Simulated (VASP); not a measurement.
Write the native input for VASP 6.6.1 that does the following.

* Task: single point
* Functional: PBE
* Dispersion: D3(BJ)
* Potentials or basis: VASP PAW PBE potentials, release 64 (Al, O, H)
* Cutoff: 520 eV
* k mesh: 1 × 1 × 1
* Occupations: gaussian, width 0.03 eV
* Spin: no spin polarisation
* Dipole correction: no
* Further INCAR settings: LREAL = Auto; ALGO = Normal; EDIFF = 1e-06; NBANDS = 185; NELMDL = -8

The structure of Al24H2O37 lies in POSCAR:

```
Al24H2O37
1.0
    9.5180000000      0.0000000000      0.0000000000
   -4.7590000000      8.2428300000      0.0000000000
    0.0000000000      0.0000000000     21.5063460000
Al O H
24 37 2
Direct
    0.0000000000      0.0000000000      0.2169200198
    0.3350214079      0.1686704688      0.3046065101
   -0.0002108667     -0.0002376611      0.3591555720
    0.3333329900      0.1666670306      0.1162449911
    0.1666670100      0.3333329694      0.1941759888
    0.1692044654      0.3344143941      0.3168190449
    0.0000000000      0.5000000000      0.2169200198
    0.3347061449      0.6653114282      0.3044805473
   -0.0000233849      0.4993881956      0.3582463985
    0.3333329900      0.6666670306      0.1162449911
    0.1666670100      0.8333329694      0.1941759888
    0.1666737731      0.8332088615      0.3176923221
    0.5000000000      0.0000000000      0.2169200198
    0.8331349616      0.1666704275      0.3057502655
    0.5005844583      0.0002374185      0.3592879516
    0.8333329900      0.1666670306      0.1162449911
    0.6666670100      0.3333329694      0.1941759888
    0.6651200821      0.3344345328      0.3173795772
    0.5000000000      0.5000000000      0.2169200198
    0.8306990003      0.6656713774      0.3052533424
    0.5001316130      0.4999673656      0.3766418991
    0.8333329900      0.6666670306      0.1162449911
    0.6666670100      0.8333329694      0.1941759888
    0.6662877559      0.8314622526      0.3167698037
    0.1531199832      0.0000000000      0.1552100017
    0.0000000005      0.1531199843      0.1552100017
    0.3468800163      0.3468800157      0.1552100017
    0.4947098274      0.1754623109      0.3589934803
    0.3277165360      0.3214935890      0.3572091698
    0.1810064988      0.0057919428      0.3586992881
    0.0106721240      0.3361242437      0.2592305546
    0.1646089670      0.1759132482      0.2581469674
    0.3209091853      0.4878347606      0.2568586035
    0.1531199832      0.5000000000      0.1552100017
    0.0000000005      0.6531199843      0.1552100017
    0.3468800163      0.8468800157      0.1552100017
    0.4952404876      0.6730529442      0.3571249621
    0.3252736285      0.8187361622      0.3589156429
    0.1817280256      0.5045552316      0.3602989555
    0.0114200285      0.8353863904      0.2585129059
    0.1645149416      0.6749487737      0.2589068361
    0.3240322422      0.9881911916      0.2585173232
    0.6531199832      0.0000000000      0.1552100017
    0.5000000005      0.1531199843      0.1552100017
    0.8468800163      0.3468800157      0.1552100017
    0.9969941418      0.1767697502      0.3591545026
    0.8234096651      0.3193992840      0.3588737017
    0.6804642150      0.0035319180      0.3588766311
    0.5123997917      0.3334860721      0.2568314487
    0.6646705983      0.1750476475      0.2586976421
    0.8243144616      0.4890462378      0.2586464944
    0.6531199832      0.5000000000      0.1552100017
    0.5000000005      0.6531199843      0.1552100017
    0.8468800163      0.8468800157      0.1552100017
    0.9943742348      0.6748676122      0.3586918019
    0.8240158282      0.8190604440      0.3589887376
    0.6774111327      0.5049611602      0.3586898490
    0.5112530060      0.8353891807      0.2581317161
    0.6667937004      0.6787815592      0.2568079208
    0.8252273551      0.9899957903      0.2587413966
    0.4249768800      0.5021031612      0.4619920557
    0.3219312309      0.3992337583      0.4606431516
    0.3947804620      0.5848866227      0.4524727260
```

The input as run:

INCAR

```
SYSTEM = Al24H2O37
ALGO     = Normal         ! electronic algorithm
EDIFF    = 1E-6           ! SCF threshold, eV
ENCUT    = 520            ! plane-wave cutoff, eV
GGA      = PE             ! functional
GGA_COMPAT= .FALSE.      
ISIF     = 2              ! what is computed and relaxed
ISMEAR   = 0              ! smearing method
IVDW     = 12             ! dispersion correction
LASPH    = .TRUE.         ! aspherical terms in the spheres
LCHARG   = .FALSE.        ! write CHGCAR
LREAL    = Auto         
LWAVE    = .FALSE.        ! write WAVECAR
NBANDS   = 185            ! bands
NELM     = 120            ! most SCF steps
NELMDL   = -8           
PREC     = Accurate       ! precision mode
SIGMA    = 0.03           ! smearing width, eV
```

KPOINTS

```
k-points
0
G
  1 1 1
  0 0 0
```

Potentials or basis: VASP PAW PBE potentials, release 64 (Al, O, H).

Command:

```sh
$ cat potpaw_PBE.64/Al/POTCAR potpaw_PBE.64/O/POTCAR potpaw_PBE.64/H/POTCAR > POTCAR
$ mpirun -np 1 vasp_gam > vasp.out
```

Results of the run:

```
Largest force              : 6.586 eV/Å
Dispersion energy per atom : -0.157 eV
```

Caveat: the k points lie up to 0.76 Å⁻¹ apart; there is no dipole correction, which matters where the two faces differ.

Run time: 20 min on 1 thread of Oxide Virtual Turin-like Processor, on a shared host, peak memory 1.4 GiB.
